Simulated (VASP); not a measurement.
# MgCO2 in VASP: notebook

MgCO2 is run at these levels: PBE+D3(BJ); tasks: single point.

Everything below comes from runs of VASP 6.6.1. Logs are shortened: lines on timing, memory, paths and dates and some standing lists are left out, and cuts for length are marked.

## 1. The cell of the first run

The cell holds a slab with vacuum, 4 atoms: a = 3.295 Å, b = 3.295 Å, c = 18.850 Å, α = 90.00°, β = 90.00°, γ = 120.00°.

## 2. Single point, PBE+D3(BJ)

INCAR

```
SYSTEM = MgCO2
ALGO     = Normal         ! electronic algorithm
DIPOL    = 0.5 0.5 0.310
EDIFF    = 1E-6           ! SCF threshold, eV
ENCUT    = 520            ! plane-wave cutoff, eV
GGA      = PE             ! functional
GGA_COMPAT= .FALSE.      
IDIPOL   = 3            
ISIF     = 2              ! what is computed and relaxed
ISMEAR   = 0              ! smearing method
IVDW     = 12             ! dispersion correction
LASPH    = .TRUE.         ! aspherical terms in the spheres
LCHARG   = .FALSE.        ! write CHGCAR
LDIPOL   = .TRUE.       
LREAL    = .FALSE.        ! projectors in reciprocal space
LWAVE    = .FALSE.        ! write WAVECAR
NBANDS   = 17             ! bands
NELM     = 120            ! most SCF steps
NELMDL   = -8           
PREC     = Accurate       ! precision mode
SIGMA    = 0.05           ! smearing width, eV
```

KPOINTS

```
k-points
0
G
  9 9 1
  0 0 0
```

POSCAR

```
MgCO2
1.0
    3.2945171183      0.0000000000      0.0000000000
   -1.6472585592      2.8531355176      0.0000000000
    0.0000000000      0.0000000000     18.8500000000
Mg O C
1 2 1
Direct
    0.3333333333      0.6666666667      0.2122015915
    0.6666666667      0.3333333333      0.2122015915
    0.5000000000      1.3333333333      0.3766578249
    0.5000000000      1.3333333333      0.4376657825
```

Potentials or basis: VASP PAW PBE potentials, release 64 (Mg, O, C).

Launch:

```
> cat potpaw_PBE.64/Mg/POTCAR potpaw_PBE.64/O/POTCAR potpaw_PBE.64/C/POTCAR > POTCAR
> mpirun -np 1 vasp_std > vasp.out
```

OUTCAR:

```text
SYSTEM = MgCO2
   EDIFF = 1E-6
   ENCUT = 520
   GGA = PE
   ISIF = 2
   ISMEAR = 0
   IVDW = 12
   LASPH = .TRUE.
   LREAL = .FALSE.
   NELM = 120
   NELMDL = -8
   PREC = Accurate
 IVDW          = 12

 ion  position               nearest neighbor table
   1  0.333  0.667  0.212-   2 1.90   2 1.90   2 1.90
   2  0.667  0.333  0.212-   1 1.90   1 1.90   1 1.90
   3  0.500  0.333  0.377-   4 1.15
   4  0.500  0.333  0.438-   3 1.15

  LATTYP: Found a hexagonal cell.
 ALAT       =     3.2945171183
 C/A-ratio  =     5.7216275779

  Lattice vectors:

 A1 = (   3.2945171183,   0.0000000000,   0.0000000000)
 A2 = (  -1.6472585592,   2.8531355176,   0.0000000000)
 A3 = (   0.0000000000,   0.0000000000,  18.8500000000)

Analysis of symmetry for initial positions (statically):
=====================================================================
 Subroutine PRICEL returns:
 Original cell was already a primitive cell.

 Routine SETGRP: Setting up the symmetry group for a
 hexagonal supercell.

 Subroutine GETGRP returns: Found  1 space group operations
 (whereof  1 operations were pure point group operations)
 out of a pool of 24 trial point group operations.

The static configuration has the point symmetry C_1 .

Analysis of symmetry for dynamics (positions and initial velocities):
=====================================================================
 Subroutine PRICEL returns:
 Original cell was already a primitive cell.

 Routine SETGRP: Setting up the symmetry group for a
 hexagonal supercell.

 Subroutine GETGRP returns: Found  1 space group operations
 (whereof  1 operations were pure point group operations)
 out of a pool of 24 trial point group operations.

The dynamic configuration has the point symmetry C_1 .

 Subroutine INISYM returns: Found  1 space group operations
 (whereof  1 operations are pure point group operations),
 and found     1 'primitive' translations

----------------------------------------------------------------------------------------

                                     Primitive cell

  volume of cell :     177.1844

  direct lattice vectors                    reciprocal lattice vectors
     3.294517118  0.000000000  0.000000000     0.303534620  0.175245794  0.000000000
    -1.647258559  2.853135518  0.000000000     0.000000000  0.350491589  0.000000000
     0.000000000  0.000000000 18.850000000     0.000000000  0.000000000  0.053050398

  length of vectors
     3.294517118  3.294517118 18.850000000     0.350491589  0.350491589  0.053050398

  position of ions in fractional coordinates (direct lattice)
     0.333333333  0.666666667  0.212201591
     0.666666667  0.333333333  0.212201591
     0.500000000  0.333333333  0.376657825
     0.500000000  0.333333333  0.437665782

  ion indices of the primitive-cell ions
   primitive index   ion index
                 1           1
                 2           2
                 3           3
                 4           4

----------------------------------------------------------------------------------------

 KPOINTS: k-points

Automatic generation of k-mesh.
 Grid dimensions read from file:
 generate k-points for:    9    9    1

 Generating k-lattice:

  Cartesian coordinates                     Fractional coordinates (reciprocal lattice)
     0.033726069  0.019471755  0.000000000     0.111111111  0.000000000  0.000000000
     0.000000000  0.038943510  0.000000000     0.000000000  0.111111111  0.000000000
     0.000000000  0.000000000  0.053050398     0.000000000  0.000000000  1.000000000

  Length of vectors
     0.038943510  0.038943510  0.053050398

  Shift w.r.t. Gamma in fractional coordinates (k-lattice)
     0.000000000  0.000000000  0.000000000

 Subroutine IBZKPT returns following result:
 ===========================================

 Found     41 irreducible k-points:

 Following reciprocal coordinates:
            Coordinates               Weight
  0.000000  0.000000  0.000000      1.000000
  0.111111  0.000000  0.000000      2.000000
  0.000000  0.111111  0.000000      2.000000
 -0.111111  0.111111  0.000000      2.000000
  0.222222  0.000000  0.000000      2.000000
  0.000000  0.222222  0.000000      2.000000
[... 16 lines left out ...]
  0.333333  0.111111  0.000000      2.000000
 -0.111111  0.444444  0.000000      2.000000
 [... further k-points ...]
   k-points           NKPTS =     41   k-points in BZ     NKDIM =     41   number of bands    NBANDS=     17
   number of dos      NEDOS =    301   number of ions     NIONS =      4
   total plane-waves  NPLWV = 109760
   dimension x,y,z NGX =    28 NGY =   28 NGZ =  140
   dimension x,y,z NGXF=    56 NGYF=   56 NGZF=  280
   ions per type =               1   2   1
   NGX,Y,Z   is equivalent  to a cutoff of  14.13, 14.13, 12.35 a.u.
   NGXF,Y,Z  is equivalent  to a cutoff of  28.26, 28.26, 24.69 a.u.
 SYSTEM =  MgCO2
   PREC   = accura    normal or accurate (medium, high low for compatibility)
   ISTART =      0    job   : 0-new  1-cont  2-samecut
   ICHARG =      2    charge: 1-file 2-atom 10-const
   ISPIN  =      1    spin polarized calculation?
   LNONCOLLINEAR =      F non collinear calculations
   LSORBIT =      F    spin-orbit coupling
   LASPH  =      T    aspherical Exc in radial PAW
   ENCUT  =  520.0 eV  38.22 Ry    6.18 a.u.   6.13  6.13 35.05*2*pi/ulx,y,z
   NELM   =    120;   NELMIN=  2; NELMDL= -8     # of ELM steps
   EDIFF  = 0.1E-05   stopping-criterion for ELM
   LREAL  =      F    real-space projection
   EDIFFG = 0.1E-04   stopping-criterion for IOM
   NSW    =      0    number of steps for IOM
   IBRION =     -1    ionic relax: 0-MD 1-quasi-New 2-CG
   NFREE  =      0    steps in history (QN), initial steepest desc. (CG)
   ISIF   =      2    stress and relaxation
   ISYM   =      2    0-nonsym 1-usesym 2-fastsym
   POTIM  = 0.5000    time-step for ionic-motion
   TEBEG  =    0.0;   TEEND  =   0.0 temperature during run
   PSTRESS=    0.0 pullay stress
   NELECT =      18.0000    total number of electrons
   NUPDOWN=      -1.0000    fix difference up-down
   EMIN   =  10.00;   EMAX   =-10.00  energy-range for DOS
   EFERMI =   0.00;   METHOD = LEGACY
   ISMEAR =     0;   SIGMA  =   0.05  broadening in eV -4-tet -1-fermi 0-gaus
   EFERMI_NEDOS =   21; number of points for ismear=-14 and -15
   IALGO  =     38    algorithm
   IMIX   =      4    mixing-type and parameters
     AMIX     =   0.40;   BMIX     =  1.00
     AMIX_MAG =   1.60;   BMIX_MAG =  1.00
  volume/ion in A,a.u.               =      44.30       298.92
  Fermi-wavevector in a.u.,A,eV,Ry     =   0.763878  1.443520  7.939124  0.583509
  Thomas-Fermi vector in A             =   1.863656
   LORBIT       =      0    0 simple, 1 ext, 2 COOP (PROOUT), +10 PAW based schemes
   GGA     = PE    functional components
   LHFCALC =     F    Hartree Fock is set to
   AEXX    =    0.0000 exact exchange contribution
   IVDW    =    12    specifies the selected vdW correction
   LEPSILON=     F    determine dielectric tensor
   LRPA    =     F    only Hartree local field effects (RPA)
 non-spin polarized calculation
 Gauss-broadening in eV      SIGMA  =   0.05
  energy-cutoff  :      520.00
  volume of cell :      177.18
 maximum number of plane-waves:      4798
 NGX is ok and might be reduce to    28
   NGX = 13   NGY = 13   NGZ = 71

 dipolmoment           0.000000      0.000000     -0.009432 electrons x Angstroem

 number of electron      18.0000005 magnetization

 dipolmoment           0.000000      0.000000      0.015714 electrons x Angstroem

 Free energy of the ion-electron system (eV)
  ---------------------------------------------------
  ext. energy  EPLUGINS =         0.00000000
  ---------------------------------------------------
  free energy    TOTEN  =       -25.64739137 eV

  energy without entropy =      -25.64739137  energy(sigma->0) =      -25.64739137

 E-fermi :  -3.4930     XC(G=0):  -3.4743

 val. band max:       -3.7457690690   @ k =   0.3333   0.3333   0.0000
 cond. band min:      -2.0392013140   @ k =   0.0000   0.4444   0.0000
 fundamental gap:      1.7065677550
 Fermi energy:        -3.4930042082

 k-point     1 :       0.0000    0.0000    0.0000
  band No.  band energies     occupation
      1     -28.0179      2.00000
      2     -19.1100      2.00000
      3     -13.0282      2.00000
      4      -9.8958      2.00000
      5      -9.8889      2.00000
      6      -8.6465      2.00000
[... 9 lines left out ...]
     16       3.5564      0.00000
     17       4.0810      0.00000

 k-point     2 :       0.1111    0.0000    0.0000
  band No.  band energies     occupation
      1     -28.0018      2.00000
      2     -19.0636      2.00000
      3     -12.9905      2.00000
      4     -10.0965      2.00000
      5      -9.9260      2.00000
      6      -8.4707      2.00000
[... 9 lines left out ...]
     16       3.8182      0.00000
     17       4.3201      0.00000

 k-point     3 :       0.0000    0.1111    0.0000
  band No.  band energies     occupation
      1     -28.0018      2.00000
      2     -19.0636      2.00000
      3     -12.9903      2.00000
      4     -10.1017      2.00000
      5      -9.9210      2.00000
      6      -8.4706      2.00000
[... 9 lines left out ...]
     16       3.8166      0.00000
     17       4.3204      0.00000

 k-point     4 :      -0.1111    0.1111    0.0000
  band No.  band energies     occupation
      1     -28.0018      2.00000
      2     -19.0636      2.00000
      3     -12.9903      2.00000
      4     -10.1021      2.00000
      5      -9.9206      2.00000
      6      -8.4706      2.00000
[... 9 lines left out ...]
     16       3.8172      0.00000
     17       4.3204      0.00000
[... 343 lines left out ...]
      1     -27.9290      2.00000
      2     -18.8502      2.00000
      3     -12.8182      2.00000
      4     -10.7266      2.00000
      5     -10.1087      2.00000
      6      -7.8692      2.00000
[... 9 lines left out ...]
     16       5.0559      0.00000
     17       5.7452      0.00000

 k-point    23 :       0.3333    0.1111    0.0000
  band No.  band energies     occupation
      1     -27.8896      2.00000
      2     -18.7322      2.00000
      3     -12.7241      2.00000
      4     -10.9869      2.00000
      5     -10.2111      2.00000
      6      -7.5651      2.00000
[... 9 lines left out ...]
     16       5.8486      0.00000
     17       6.2094      0.00000

 k-point    24 :      -0.1111    0.4444    0.0000
  band No.  band energies     occupation
      1     -27.8895      2.00000
      2     -18.7322      2.00000
      3     -12.7226      2.00000
      4     -10.9944      2.00000
      5     -10.2052      2.00000
      6      -7.5642      2.00000
[... 9 lines left out ...]
     16       5.8086      0.00000
     17       6.2068      0.00000

 [... further k-points ...]

------------------------ aborting loop because EDIFF is reached ----------------------------------------

 vacuum level on the upper side and lower side of the slab       (xc-potential included)         0.049        -0.241

 Edisp (eV)   -0.34240

 E8    (eV) :    -0.1210

  FORCE on cell =-STRESS in cart. coord.  units (eV):
  Direction    XX          YY          ZZ          XY          YZ          ZX
  --------------------------------------------------------------------------------------
  -------------------------------------------------------------------------------------
  Total       0.22845     0.20300    -0.61239     0.00153     0.00762    -0.09600
  in kB       2.06571     1.83560    -5.53752     0.01382     0.06893    -0.86806
  external pressure =       -0.55 kB  Pullay stress =        0.00 kB

 VOLUME and BASIS-vectors are now :
 -----------------------------------------------------------------------------
  energy-cutoff  :      520.00
  volume of cell :      177.18
      direct lattice vectors                 reciprocal lattice vectors
     3.294517118  0.000000000  0.000000000     0.303534620  0.175245794  0.000000000
    -1.647258559  2.853135518  0.000000000     0.000000000  0.350491589  0.000000000
     0.000000000  0.000000000 18.850000000     0.000000000  0.000000000  0.053050398

 POSITION                                       TOTAL-FORCE (eV/Angst)
 -----------------------------------------------------------------------------------
     -0.00000      1.90209      4.00000         0.002430     -0.002976     -0.051569
      1.64726      0.95105      4.00000         0.034765     -0.000222     -0.030995
      1.09817      0.95105      7.10000        -0.053578      0.004743      0.772992
      1.09817      0.95105      8.25000         0.016383     -0.001546     -0.690428
 -----------------------------------------------------------------------------------
    total drift:                               -0.000128      0.000365      0.000442

  FREE ENERGIE OF THE ION-ELECTRON SYSTEM (eV)
  ---------------------------------------------------
  free  energy   TOTEN  =       -25.9897872033 eV

  energy  without entropy=      -25.9897872033  energy(sigma->0) =      -25.98978720

 vacuum level on the upper side and lower side of the slab         2.036         1.740
```

Run time: 5.2 min. Hardware: 1 thread of Intel Xeon 8481C, shared host; peak memory 0.4 GiB.

What came out:

```yaml
Free_energy: -25.9898 eV
Largest_force: 0.775 eV/Å
Band_gap_on_the_k_mesh: 1.71 eV (least direct gap 1.79 eV)
Dispersion_energy_per_atom: -0.086 eV
```

Forces on the atoms (eV/Å):
```
Mg   0.002 -0.003 -0.052
O    0.035  0.000 -0.031
O   -0.054  0.005  0.773
C    0.016 -0.002 -0.690
```

Levels at points of the mesh, in eV from the valence-band top:
| k point | band 6 | band 7 | band 8 | band 9 | band 10 | band 11 | band 12 | band 13 |
| --- | --- | --- | --- | --- | --- | --- | --- | --- |
| (0.00, 0.00, 0.00) | -4.90 | -0.91 | -0.34 | -0.34 | 3.60 | 4.03 | 4.03 | 5.27 |

## 3. Single point, PBE+D3(BJ)

INCAR

```
ALGO = Normal
DIPOL = 0.5 0.5 0.310
EDIFF = 1E-6
ENCUT = 520
GGA = PE
GGA_COMPAT = F
IDIPOL = 3
ISIF = 2
ISMEAR = 0
IVDW = 12
LASPH = T
LCHARG = T
LDIPOL = T
LELF = T
LREAL = F
LVACPOTAV = T
LVHAR = T
LWAVE = F
NBANDS = 17
NELM = 120
NELMDL = -8
PREC = Accurate
SIGMA = 0.05
```

KPOINTS

```
k-points
0
Gamma
  9 9 1
```

POSCAR: that of step 2 with these lines changed.

```diff
@@ -10,3 +10,3 @@
     0.6666666667      0.3333333333      0.2122015915
-    0.5000000000      1.3333333333      0.3766578249
-    0.5000000000      1.3333333333      0.4376657825
+    0.3333333333      1.0000000000      0.3766578249
+    0.3333333333      1.0000000000      0.4376657825
```

Potentials or basis: VASP PAW PBE potentials, release 64 (Mg, O, C).

Launch:

```
> cat potpaw_PBE.64/Mg/POTCAR potpaw_PBE.64/O/POTCAR potpaw_PBE.64/C/POTCAR > POTCAR
> mpirun -np 1 vasp_std > vasp.out
```

It took 4.2 min on 1 thread of Intel Xeon (Emerald Rapids), shared host; peak memory 0.4 GiB.

Results (log left out):

- Free energy: -26.0119 eV
- Largest force: 0.718 eV/Å
- Band gap on the k mesh: 1.74 eV (least direct gap 1.82 eV)
- Dispersion energy per atom: -0.086 eV

Forces on the atoms (eV/Å):
```
Mg  -0.006  0.007 -0.007
O    0.016  0.029 -0.011
O   -0.014 -0.051  0.716
C    0.004  0.016 -0.698
```

Levels at points of the mesh, in eV from the valence-band top:
```tsv
k point	band 7	band 8	band 9	band 10	band 11	band 12
(0.00, 0.00, 0.00)	-0.90	-0.33	-0.33	3.63	4.06	4.07
```
